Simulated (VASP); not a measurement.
# GaP (P1) in VASP: a series of runs

GaP is run at these levels: LDA, r2SCAN+rVV10; tasks: single point.

Everything below comes from runs of VASP 6.6.1. Logs are shortened: lines on timing, memory, paths and dates and some standing lists are left out, and cuts for length are marked.

## (1) The cell of the first run

The typed cell holds 2 atoms: a = 3.854 Å, b = 3.854 Å, c = 3.854 Å, α = 60.00°, β = 60.00°, γ = 60.00°.

## (2) Single point, LDA

Contents of INCAR:

```
PREC = Accurate
ENCUT = 520
EDIFF = 1E-6
ISMEAR = 1
SIGMA = 0.1
LREAL = F
LASPH = T
NELM = 100
ALGO = Normal
ISIF = 2
LWAVE = F
LCHARG = F
GGA = CA
NBANDS = 16
```

Contents of KPOINTS:

```
Automatic mesh
0
Gamma
  7 7 7
```

Contents of POSCAR:

```
GaP
1.0
    0.0000000000      2.7252500000      2.7252500000
    2.7252500000      0.0000000000      2.7252500000
    2.7252500000      2.7252500000      0.0000000000
Ga P
1 1
Direct
   -0.0033860000      0.0010750000      0.0065370000
    0.7498990000      0.7540780000      0.7475790000
```

Potentials or basis: VASP PAW LDA potentials, release 64 (Ga_d, P).

On the command line:

```
cat potpaw_LDA.64/Ga_d/POTCAR potpaw_LDA.64/P/POTCAR > POTCAR
mpirun -np 1 vasp_std > vasp.out
```

OUTCAR:

```text
PREC = Accurate
   ENCUT = 520
   EDIFF = 1E-6
   ISMEAR = 1
   LREAL = F
   LASPH = T
   NELM = 100
   ISIF = 2
   GGA = CA

 ion  position               nearest neighbor table
   1  0.997  0.001  0.007-   2 2.33   2 2.37   2 2.37   2 2.37
   2  0.750  0.754  0.748-   1 2.33   1 2.37   1 2.37   1 2.37

  LATTYP: Found a face centered cubic cell.
 ALAT       =     5.4505000000

  Lattice vectors:

 A1 = (   0.0000000000,   2.7252500000,   2.7252500000)
 A2 = (   2.7252500000,   0.0000000000,   2.7252500000)
 A3 = (   2.7252500000,   2.7252500000,   0.0000000000)

Analysis of symmetry for initial positions (statically):
=====================================================================
 Subroutine PRICEL returns:
 Original cell was already a primitive cell.

 Routine SETGRP: Setting up the symmetry group for a
 face centered cubic supercell.

 Subroutine GETGRP returns: Found  1 space group operations
 (whereof  1 operations were pure point group operations)
 out of a pool of 48 trial point group operations.

The static configuration has the point symmetry C_1 .

Analysis of symmetry for dynamics (positions and initial velocities):
=====================================================================
 Subroutine PRICEL returns:
 Original cell was already a primitive cell.

 Routine SETGRP: Setting up the symmetry group for a
 face centered cubic supercell.

 Subroutine GETGRP returns: Found  1 space group operations
 (whereof  1 operations were pure point group operations)
 out of a pool of 48 trial point group operations.

The dynamic configuration has the point symmetry C_1 .

 Subroutine INISYM returns: Found  1 space group operations
 (whereof  1 operations are pure point group operations),
 and found     1 'primitive' translations

----------------------------------------------------------------------------------------

                                     Primitive cell

  volume of cell :      40.4808

  direct lattice vectors                    reciprocal lattice vectors
     0.000000000  2.725250000  2.725250000    -0.183469406  0.183469406  0.183469406
     2.725250000  0.000000000  2.725250000     0.183469406 -0.183469406  0.183469406
     2.725250000  2.725250000  0.000000000     0.183469406  0.183469406 -0.183469406

  length of vectors
     3.854085511  3.854085511  3.854085511     0.317778334  0.317778334  0.317778334

  position of ions in fractional coordinates (direct lattice)
     0.996614000  0.001075000  0.006537000
     0.749899000  0.754078000  0.747579000
[... 78 lines left out ...]
   LREAL  =      F    real-space projection
   EDIFFG = 0.1E-04   stopping-criterion for IOM
   NSW    =      0    number of steps for IOM
   IBRION =     -1    ionic relax: 0-MD 1-quasi-New 2-CG
   NFREE  =      0    steps in history (QN), initial steepest desc. (CG)
   ISIF   =      2    stress and relaxation
   ISYM   =      2    0-nonsym 1-usesym 2-fastsym
   POTIM  = 0.5000    time-step for ionic-motion
   TEBEG  =    0.0;   TEEND  =   0.0 temperature during run
   PSTRESS=    0.0 pullay stress
   NELECT =      18.0000    total number of electrons
   NUPDOWN=      -1.0000    fix difference up-down
   EMIN   =  10.00;   EMAX   =-10.00  energy-range for DOS
   EFERMI =   0.00;   METHOD = LEGACY
   ISMEAR =     1;   SIGMA  =   0.10  broadening in eV -4-tet -1-fermi 0-gaus
   EFERMI_NEDOS =   21; number of points for ismear=-14 and -15
   IALGO  =     38    algorithm
   IMIX   =      4    mixing-type and parameters
     AMIX     =   0.40;   BMIX     =  1.00
     AMIX_MAG =   1.60;   BMIX_MAG =  1.00
  volume/ion in A,a.u.               =      20.24       136.59
  Fermi-wavevector in a.u.,A,eV,Ry     =   1.249538  2.361284 21.243377  1.561344
  Thomas-Fermi vector in A             =   2.383574
   LORBIT       =      0    0 simple, 1 ext, 2 COOP (PROOUT), +10 PAW based schemes
   GGA     = CA    functional components
   LHFCALC =     F    Hartree Fock is set to
   AEXX    =    0.0000 exact exchange contribution
   IVDW    =     0    specifies the selected vdW correction
   LEPSILON=     F    determine dielectric tensor
   LRPA    =     F    only Hartree local field effects (RPA)
 non-spin polarized calculation
 Methfessel and Paxton  Order N= 1 SIGMA  =   0.10
  energy-cutoff  :      520.00
  volume of cell :       40.48
 maximum number of plane-waves:      1102
 NGX is ok and might be reduce to    30
   NGX = 15   NGY = 15   NGZ = 15

 number of electron      17.9999999 magnetization

 Free energy of the ion-electron system (eV)
  ---------------------------------------------------
  ext. energy  EPLUGINS =         0.00000000
  ---------------------------------------------------
  free energy    TOTEN  =       -10.43205141 eV

  energy without entropy =      -10.43208749  energy(sigma->0) =      -10.43206343

 E-fermi :   4.6408     XC(G=0): -10.1637

 val. band max:        4.5598108243   @ k =   0.0000   0.0000   0.0000
 cond. band min:       5.9403255856   @ k =   0.4286   0.4286   0.0000
 fundamental gap:      1.3805147613
 Fermi energy:         4.6408301621

 k-point     1 :       0.0000    0.0000    0.0000
  band No.  band energies     occupation
      1     -10.2077      2.00000
      2     -10.1997      2.00000
      3     -10.1995      2.00000
      4     -10.1040      2.00000
      5     -10.1040      2.00000
      6      -8.0029      2.00000
[... 433 lines left out ...]
      3     -10.1764      2.00000
      4     -10.1129      2.00000
      5     -10.0961      2.00000
      6      -7.0756      2.00000
[... 8 lines left out ...]
     15      14.8109      0.00000
     16      15.6797      0.00000

 [... further k-points ...]

------------------------ aborting loop because EDIFF is reached ----------------------------------------

  FORCE on cell =-STRESS in cart. coord.  units (eV):
  Direction    XX          YY          ZZ          XY          YZ          ZX
  --------------------------------------------------------------------------------------
  -------------------------------------------------------------------------------------
  Total       -0.6691768     -0.6689763     -0.6692749      0.1214592     -0.1156812     -0.1106461
  in kB      -26.4851483    -26.4772145    -26.4890332      4.8071956     -4.5785110     -4.3792301
  external PRESSURE =     -26.4837987 kB  Pullay stress =       0.0000000 kB

 VOLUME and BASIS-vectors are now :
 -----------------------------------------------------------------------------
  energy-cutoff  :      520.00
  volume of cell :       40.48
      direct lattice vectors                 reciprocal lattice vectors
     0.000000000  2.725250000  2.725250000    -0.183469406  0.183469406  0.183469406
     2.725250000  0.000000000  2.725250000     0.183469406 -0.183469406  0.183469406
     2.725250000  2.725250000  0.000000000     0.183469406  0.183469406 -0.183469406

 POSITION                                       TOTAL-FORCE (eV/Angst)
 -----------------------------------------------------------------------------------
      0.02074      2.73384      2.71895        -0.165070     -0.158204      0.173415
      4.09239      4.08100      4.09871         0.165070      0.158204     -0.173415
 -----------------------------------------------------------------------------------
    total drift:                                0.000458      0.000194     -0.000133

  FREE ENERGIE OF THE ION-ELECTRON SYSTEM (eV)
  ---------------------------------------------------
  free  energy   TOTEN  =       -10.4320514055 eV

  energy  without entropy=      -10.4320874902  energy(sigma->0) =      -10.43206343
```

OSZICAR:

```text
N       E                     dE             d eps       ncg     rms          rms(c)
DAV:   1     0.810432059733E+02    0.81043E+02   -0.89503E+03  5672   0.162E+03
DAV:   2    -0.423554692906E+01   -0.85279E+02   -0.81248E+02  6376   0.316E+02
DAV:   3    -0.106457973889E+02   -0.64103E+01   -0.63887E+01  6864   0.666E+01
DAV:   4    -0.107513327459E+02   -0.10554E+00   -0.10551E+00  7032   0.926E+00
DAV:   5    -0.107534075364E+02   -0.20748E-02   -0.20747E-02  7016   0.114E+00    0.432E+00
DAV:   6    -0.104841410273E+02    0.26927E+00   -0.36152E-01  8728   0.102E+01    0.277E+00
DAV:   7    -0.104368780451E+02    0.47263E-01   -0.84469E-02  7560   0.201E+00    0.104E+00
DAV:   8    -0.104320753895E+02    0.48027E-02   -0.11337E-02  6416   0.117E+00    0.187E-01
DAV:   9    -0.104320433651E+02    0.32024E-04   -0.99705E-04  8040   0.412E-01    0.636E-02
DAV:  10    -0.104320450858E+02   -0.17207E-05   -0.52774E-05  7952   0.813E-02    0.278E-02
DAV:  11    -0.104320516581E+02   -0.65723E-05   -0.92892E-06  6976   0.444E-02    0.803E-03
DAV:  12    -0.104320514055E+02    0.25260E-06   -0.48820E-07  4592   0.721E-03
   1 F= -.10432051E+02 E0= -.10432063E+02  d E =0.360847E-04
```

stdout:

```text
POSCAR found type information on POSCAR GaP
 POSCAR found :  2 types and       2 ions
 scaLAPACK will be used
 LDA part: xc-table for (Slater(with rela. corr.)+CA(PZ))
 , standard interpolation
 POSCAR, INCAR and KPOINTS ok, starting setup
 FFT: planning ... GRIDC
 FFT: planning ... GRID_SOFT
 FFT: planning ... GRID
 WAVECAR not read
 entering main loop
```

It took 3.3 min on 1 thread of AMD EPYC 7R13, shared host; peak memory 0.23 GiB.

Results:

```
Free energy            : -10.4321 eV
Pressure               : -2.6 GPa
Largest force          : 0.287 eV/Å
Band gap on the k mesh : 1.38 eV (least direct gap 1.58 eV)
```

Forces on the atoms (eV/Å):
```
Ga  -0.165 -0.158  0.173
P    0.165  0.158 -0.173
```

Caveat: an odd mesh through Γ misses points on the zone boundary, where band edges can lie. As with any semilocal functional, this LDA gap is likely too small.

## (3) Single point, r2SCAN+rVV10

Contents of POSCAR:

```
GaP
1.0
    0.0120530000      2.7217190000      2.7699570000
    2.7206280000      0.0179270000      2.7640840000
    2.7163830000      2.7116010000      0.0221720000
Ga P
1 1
Direct
    0.0000000000      0.0000000000      0.0000000000
    0.7500000000      0.7500000000      0.7500000000
```

Contents of INCAR.step1:

```
ALGO = Normal ; EDIFF = 1E-4
ENCUT = 520 ; GGA = PE
ISMEAR = 1 ; LASPH = T
LCHARG = F ; LREAL = F
LWAVE = T ; NBANDS = 16
NELM = 60 ; PREC = Accurate
SIGMA = 0.01
```

Contents of INCAR.step2:

```
ALGO = Normal ; BPARAM = 11.95
CPARAM = 0.0093 ; EDIFF = 1E-7
ENCUT = 520 ; ISIF = 2
ISMEAR = 1 ; ISTART = 1
IVDW_NL = 2 ; LASPH = T
LCHARG = F ; LMIXTAU = T
LREAL = F ; LUSE_VDW = T
LWAVE = F ; METAGGA = R2SCAN
NBANDS = 16 ; NELM = 60
PREC = Accurate ; SIGMA = 0.01
```

Contents of KPOINTS:

```
k-points
0
Gamma
  7 7 7
```

Potentials or basis: VASP PAW PBE potentials, release 64 (Ga_d, P).

On the command line:

```
cat potpaw_PBE.64/Ga_d/POTCAR potpaw_PBE.64/P/POTCAR > POTCAR
cp INCAR.step1 INCAR
mpirun -np 1 vasp_std > vasp.out
cp INCAR.step2 INCAR
mpirun -np 1 vasp_std > vasp.out
```

It took 14 min on 1 thread of AMD EPYC 7R13, shared host; peak memory 0.36 GiB.

It converged, with:

| Item | Value |
| --- | --- |
| Free energy | -20.9418 eV |
| Pressure | -0.7 GPa |
| Largest force | 0.088 eV/Å |
| Band gap on the k mesh | 1.70 eV (least direct gap 2.27 eV) |

Forces on the atoms (eV/Å):
```
Ga  -0.075 -0.043 -0.018
P    0.075  0.043  0.018
```

Stress tensor (GPa, compression positive):
```
-0.35 -0.26 -0.56
-0.26 -0.22 -0.97
-0.56 -0.97 -1.66
```

Levels at points of the mesh, in eV from the valence-band top:
| k point | band 6 | band 7 | band 8 | band 9 | band 10 | band 11 | band 12 | band 13 |
| --- | --- | --- | --- | --- | --- | --- | --- | --- |
| (0.00, 0.00, 0.00) | -13.07 | -0.12 | -0.02 | 0.00 | 2.27 | 4.05 | 4.14 | 4.23 |

Caveat: the PAW data sets were made with another functional, which shifts forces and pressure a little; an odd mesh through Γ misses points on the zone boundary, where band edges can lie.
